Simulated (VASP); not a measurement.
# Li2B3 in VASP: a series of runs, part 3 of 3

VASP 6.6.1.

### 5 Single point, PBE

This run uses another cell than the first one, of 11.52 Å³/atom.

File INCAR:

```
SYSTEM = Li2B3
ALGO = Normal ; EDIFF = 1E-6
ENCUT = 750 ; GGA = PE
GGA_COMPAT = .False. ; ISIF = 2
ISMEAR = 0 ; LASPH = .True.
LCHARG = .True. ; LELF = .True.
LREAL = .False. ; LVHAR = .True.
LWAVE = .False. ; NBANDS = 16
NELM = 120 ; PREC = Accurate
SIGMA = 0.2
```

File KPOINTS:

```
k-points
0
Gamma
  6 6 3
  0 0 0
```

File POSCAR:

```
Li2B3
1.0
    3.0677414034     -0.0000000027      0.0000000000
   -1.5338706993      2.6567419890      0.0000000000
    0.0000000000      0.0000000000      7.0684284492
Li B
2 3
Direct
    0.0000000000      0.0000000000      0.3181927575
    0.0000000000      0.0000000000      0.6818072425
    0.3333333333      0.6666666667      0.0000000000
    0.6666666667      0.3333333333      0.0000000000
    0.0000000000      0.0000000000      0.0000000000
```

Potentials or basis: VASP PAW PBE potentials, release 64 (Li_sv, B).

Launch:

```sh
cat potpaw_PBE.64/Li_sv/POTCAR potpaw_PBE.64/B/POTCAR > POTCAR
mpirun -np 1 vasp_std > vasp.out
```

OUTCAR:

```text
SYSTEM = Li2B3
   EDIFF = 1E-6
   ENCUT = 750
   GGA = PE
   ISIF = 2
   ISMEAR = 0
   LASPH = .True.
   LREAL = .False.
   NELM = 120
   PREC = Accurate

 ion  position               nearest neighbor table
   1  0.000  0.000  0.318-   5 2.25   2 2.57
   2  0.000  0.000  0.682-   5 2.25   1 2.57
   3  0.333  0.667  0.000-   5 1.77   4 1.77   4 1.77   5 1.77   5 1.77   4 1.77
   4  0.667  0.333  0.000-   5 1.77   3 1.77   3 1.77   5 1.77   5 1.77   3 1.77
   5  0.000  0.000  0.000-   3 1.77   4 1.77   4 1.77   3 1.77   4 1.77   3 1.77   1 2.25   2 2.25

  LATTYP: Found a hexagonal cell.
 ALAT       =     3.0677414034
 C/A-ratio  =     2.3041148258

  Lattice vectors:

 A1 = (   3.0677414034,  -0.0000000027,   0.0000000000)
 A2 = (  -1.5338706993,   2.6567419890,   0.0000000000)
 A3 = (   0.0000000000,   0.0000000000,   7.0684284492)

Analysis of symmetry for initial positions (statically):
=====================================================================
 Subroutine PRICEL returns:
 Original cell was already a primitive cell.

 Routine SETGRP: Setting up the symmetry group for a
 hexagonal supercell.

 Subroutine GETGRP returns: Found 24 space group operations
 (whereof 24 operations were pure point group operations)
 out of a pool of 24 trial point group operations.

The static configuration has the point symmetry D_6h.

Analysis of symmetry for dynamics (positions and initial velocities):
=====================================================================
 Subroutine PRICEL returns:
 Original cell was already a primitive cell.

 Routine SETGRP: Setting up the symmetry group for a
 hexagonal supercell.

 Subroutine GETGRP returns: Found 24 space group operations
 (whereof 24 operations were pure point group operations)
 out of a pool of 24 trial point group operations.

The dynamic configuration has the point symmetry D_6h.

 Subroutine INISYM returns: Found 24 space group operations
 (whereof 24 operations are pure point group operations),
 and found     1 'primitive' translations

----------------------------------------------------------------------------------------

                                     Primitive cell

  volume of cell :      57.6091

  direct lattice vectors                    reciprocal lattice vectors
     3.067741403 -0.000000003  0.000000000     0.325972717  0.188200436  0.000000000
    -1.533870699  2.656741989  0.000000000     0.000000000  0.376400872  0.000000000
     0.000000000  0.000000000  7.068428449     0.000000000  0.000000000  0.141474163

  length of vectors
     3.067741403  3.067741403  7.068428449     0.376400872  0.376400872  0.141474163

  position of ions in fractional coordinates (direct lattice)
     0.000000000  0.000000000  0.318192758
     0.000000000  0.000000000  0.681807242
     0.333333333  0.666666667  0.000000000
     0.666666667  0.333333333  0.000000000
     0.000000000  0.000000000  0.000000000

  ion indices of the primitive-cell ions
   primitive index   ion index
                 1           1
                 2           2
                 3           3
[... 34 lines left out ...]
  0.500000  0.000000  0.000000      3.000000
  0.166667  0.166667  0.000000      6.000000
  0.333333  0.166667  0.000000     12.000000
  0.333333  0.333333  0.000000      2.000000
  0.000000  0.000000  0.333333      2.000000
  0.166667  0.000000  0.333333     12.000000
  0.333333  0.000000  0.333333     12.000000
  0.500000  0.000000  0.333333      6.000000
  0.166667  0.166667  0.333333     12.000000
  0.333333  0.166667  0.333333     24.000000
  0.333333  0.333333  0.333333      4.000000
   k-points           NKPTS =     14   k-points in BZ     NKDIM =     14   number of bands    NBANDS=     16
   number of dos      NEDOS =    301   number of ions     NIONS =      5
   total plane-waves  NPLWV =  50176
   dimension x,y,z NGX =    28 NGY =   28 NGZ =   64
   dimension x,y,z NGXF=    56 NGYF=   56 NGZF=  128
   ions per type =               2   3
   NGX,Y,Z   is equivalent  to a cutoff of  15.17, 15.17, 15.05 a.u.
   NGXF,Y,Z  is equivalent  to a cutoff of  30.35, 30.35, 30.10 a.u.
 SYSTEM =  Li2B3
   PREC   = accura    normal or accurate (medium, high low for compatibility)
   ISTART =      0    job   : 0-new  1-cont  2-samecut
   ICHARG =      2    charge: 1-file 2-atom 10-const
   ISPIN  =      1    spin polarized calculation?
   LNONCOLLINEAR =      F non collinear calculations
   LSORBIT =      F    spin-orbit coupling
   LASPH  =      T    aspherical Exc in radial PAW
   ENCUT  =  750.0 eV  55.12 Ry    7.42 a.u.   6.85  6.85 15.78*2*pi/ulx,y,z
   NELM   =    120;   NELMIN=  2; NELMDL= -5     # of ELM steps
   EDIFF  = 0.1E-05   stopping-criterion for ELM
   LREAL  =      F    real-space projection
   EDIFFG = 0.1E-04   stopping-criterion for IOM
   NSW    =      0    number of steps for IOM
   IBRION =     -1    ionic relax: 0-MD 1-quasi-New 2-CG
   NFREE  =      0    steps in history (QN), initial steepest desc. (CG)
   ISIF   =      2    stress and relaxation
   ISYM   =      2    0-nonsym 1-usesym 2-fastsym
   POTIM  = 0.5000    time-step for ionic-motion
   TEBEG  =    0.0;   TEEND  =   0.0 temperature during run
   PSTRESS=    0.0 pullay stress
   NELECT =      15.0000    total number of electrons
   NUPDOWN=      -1.0000    fix difference up-down
   EMIN   =  10.00;   EMAX   =-10.00  energy-range for DOS
   EFERMI =   0.00;   METHOD = LEGACY
   ISMEAR =     0;   SIGMA  =   0.20  broadening in eV -4-tet -1-fermi 0-gaus
   EFERMI_NEDOS =   21; number of points for ismear=-14 and -15
   IALGO  =     38    algorithm
   IMIX   =      4    mixing-type and parameters
     AMIX     =   0.40;   BMIX     =  1.00
     AMIX_MAG =   1.60;   BMIX_MAG =  1.00
  volume/ion in A,a.u.               =      11.52        77.75
  Fermi-wavevector in a.u.,A,eV,Ry     =   1.045382  1.975485 14.868760  1.092823
  Thomas-Fermi vector in A             =   2.180175
   LORBIT       =      0    0 simple, 1 ext, 2 COOP (PROOUT), +10 PAW based schemes
   GGA     = PE    functional components
   LHFCALC =     F    Hartree Fock is set to
   AEXX    =    0.0000 exact exchange contribution
   IVDW    =     0    specifies the selected vdW correction
   LEPSILON=     F    determine dielectric tensor
   LRPA    =     F    only Hartree local field effects (RPA)
 non-spin polarized calculation
 Gauss-broadening in eV      SIGMA  =   0.20
  energy-cutoff  :      750.00
  volume of cell :       57.61
 maximum number of plane-waves:      2710
 NGX is ok and might be reduce to    28

 number of electron      14.9999998 magnetization

 Free energy of the ion-electron system (eV)
  ---------------------------------------------------
  ext. energy  EPLUGINS =         0.00000000
  ---------------------------------------------------
  free energy    TOTEN  =       -21.85500030 eV

  energy without entropy =      -21.81170058  energy(sigma->0) =      -21.83335044

 E-fermi :   3.9902     XC(G=0):  -8.9246

 val. band max:        3.9850066589   @ k =   0.3333   0.0000   0.0000
 cond. band min:       4.0160665977   @ k =   0.5000   0.0000   0.0000
 fundamental gap:      0.0310599388
 Fermi energy:         3.9902427464

 k-point     1 :       0.0000    0.0000    0.0000
  band No.  band energies     occupation
      1     -43.1935      2.00000
      2     -43.1749      2.00000
      3     -12.7262      2.00000
      4      -4.3616      2.00000
      5       0.5564      2.00000
      6       0.5564      2.00000
[... 243 lines left out ...]
      3      -8.0018      2.00000
      4      -7.9500      2.00000
      5      -7.9500      2.00000
      6       2.0626      2.00000
[... 8 lines left out ...]
     15      10.6357      0.00000
     16      10.6357      0.00000

------------------------ aborting loop because EDIFF is reached ----------------------------------------

  FORCE on cell =-STRESS in cart. coord.  units (eV):
  Direction    XX          YY          ZZ          XY          YZ          ZX
  --------------------------------------------------------------------------------------
  -------------------------------------------------------------------------------------
  Total       -0.0657526     -0.0657526      0.0113419     -0.0000000     -0.0000000      0.0000000
  in kB       -1.8286588     -1.8286588      0.3154310     -0.0000000     -0.0000000      0.0000000
  external PRESSURE =      -1.1139622 kB  Pullay stress =       0.0000000 kB

 VOLUME and BASIS-vectors are now :
 -----------------------------------------------------------------------------
  energy-cutoff  :      750.00
  volume of cell :       57.61
      direct lattice vectors                 reciprocal lattice vectors
     3.067741403 -0.000000003  0.000000000     0.325972717  0.188200436  0.000000000
    -1.533870699  2.656741989  0.000000000     0.000000000  0.376400872  0.000000000
     0.000000000  0.000000000  7.068428449     0.000000000  0.000000000  0.141474163

 POSITION                                       TOTAL-FORCE (eV/Angst)
 -----------------------------------------------------------------------------------
      0.00000      0.00000      2.24912        -0.000000      0.000000      0.001362
      0.00000      0.00000      4.81931        -0.000000      0.000000     -0.001362
      0.00000      1.77116      0.00000         0.000000     -0.000000     -0.000000
      1.53387      0.88558      0.00000         0.000000     -0.000000      0.000000
      0.00000      0.00000      0.00000         0.000000     -0.000000      0.000000
 -----------------------------------------------------------------------------------
    total drift:                               -0.000000      0.000000      0.000000

  FREE ENERGIE OF THE ION-ELECTRON SYSTEM (eV)
  ---------------------------------------------------
  free  energy   TOTEN  =       -21.8550003048 eV

  energy  without entropy=      -21.8117005753  energy(sigma->0) =      -21.83335044
```

OSZICAR:

```text
N       E                     dE             d eps       ncg     rms          rms(c)
DAV:   1     0.628016875838E+02    0.62802E+02   -0.75294E+03   448   0.114E+03
DAV:   2    -0.157014541988E+02   -0.78503E+02   -0.70779E+02   616   0.240E+02
DAV:   3    -0.236778063794E+02   -0.79764E+01   -0.78907E+01   848   0.479E+01
DAV:   4    -0.238867085058E+02   -0.20890E+00   -0.20883E+00   544   0.987E+00
DAV:   5    -0.238961618268E+02   -0.94533E-02   -0.94529E-02   744   0.151E+00    0.582E+00
DAV:   6    -0.220144919314E+02    0.18817E+01   -0.24172E+00   568   0.645E+00    0.258E+00
DAV:   7    -0.218877937643E+02    0.12670E+00   -0.31508E-01   544   0.240E+00    0.163E+00
DAV:   8    -0.218550152060E+02    0.32779E-01   -0.52844E-02   568   0.119E+00    0.272E-01
DAV:   9    -0.218550668842E+02   -0.51678E-04   -0.33320E-03   640   0.342E-01    0.666E-02
DAV:  10    -0.218550015987E+02    0.65286E-04   -0.20773E-04   552   0.748E-02    0.361E-02
DAV:  11    -0.218550406261E+02   -0.39027E-04   -0.88145E-05   592   0.532E-02    0.223E-02
DAV:  12    -0.218550003436E+02    0.40282E-04   -0.24554E-05   568   0.216E-02    0.496E-03
DAV:  13    -0.218550003048E+02    0.38824E-07   -0.11928E-06   536   0.666E-03
   1 F= -.21855000E+02 E0= -.21833350E+02  d E =-.432997E-01
```

stdout:

```text
POSCAR found type information on POSCAR LiB
 POSCAR found :  2 types and       5 ions
 scaLAPACK will be used
 LDA part: xc-table for (Slater+PW92), standard interpolation
 POSCAR, INCAR and KPOINTS ok, starting setup
 FFT: planning ... GRIDC
 FFT: planning ... GRID_SOFT
 FFT: planning ... GRID
 WAVECAR not read
 entering main loop
```

It took 28 s on 1 thread of AMD EPYC 7R13, shared host; peak memory 0.21 GiB.

What came out:

```yaml
Free_energy: -21.8550 eV
Pressure: -0.1 GPa
Band_gap_on_the_k_mesh: zero (an odd number of electrons rules out a gap without spin polarisation)
```

Levels at points of the mesh, in eV from the Fermi level:
| k point | band 6 | band 7 | band 8 | band 9 | band 10 | band 11 |
| --- | --- | --- | --- | --- | --- | --- |
| (0.00, 0.00, 0.00) | -3.43 | -3.41 | -3.41 | -3.01 | 2.52 | 2.66 |
| (0.50, 0.00, 0.00) | -3.49 | -3.41 | 0.03 | 0.08 | 2.54 | 4.13 |

Caveat: the k points lie up to 0.39 Å⁻¹ apart, too coarse for converged energies and pressures of a metal; an odd number of electrons without spin polarisation forces a metal; a magnetic or distorted state may lie lower.

### 6 The runs side by side

```csv
cell,k mesh,gap on the mesh (eV),pressure (GPa)
"a = 3.568, b = 3.568, c = 4.092 Å, angles 90.0, 90.0, 120.0°, 5 atoms, atomic positions A",4 × 4 × 5,none,-0.2
"a = 3.583, b = 3.583, c = 4.072 Å, angles 90.0, 90.0, 120.0°, 5 atoms, atomic positions A",5 × 5 × 4,none,0.0
"a = 3.682, b = 3.682, c = 4.471 Å, angles 90.0, 90.0, 120.0°, 5 atoms, atomic positions B",5 × 5 × 4,none,0.4
"a = 3.068, b = 3.068, c = 7.068 Å, angles 90.0, 90.0, 120.0°, 5 atoms, atomic positions C",6 × 6 × 3,none,-0.1
```

Alike in all rows: task single point; level PBE; potentials or basis VASP PAW PBE potentials, release 64 (Li_sv, B); no spin polarisation; cutoff (eV) 750; smearing gaussian 0.2 eV.

Caveats: all runs use coarse meshes; an odd number of electrons without spin polarisation forces a metal; a magnetic or distorted state may lie lower.

Total energies depend on the potentials used, so only differences within one code and one set of settings carry meaning.

The gap in the log of VASP goes by the Fermi energy; the results here count the filled bands.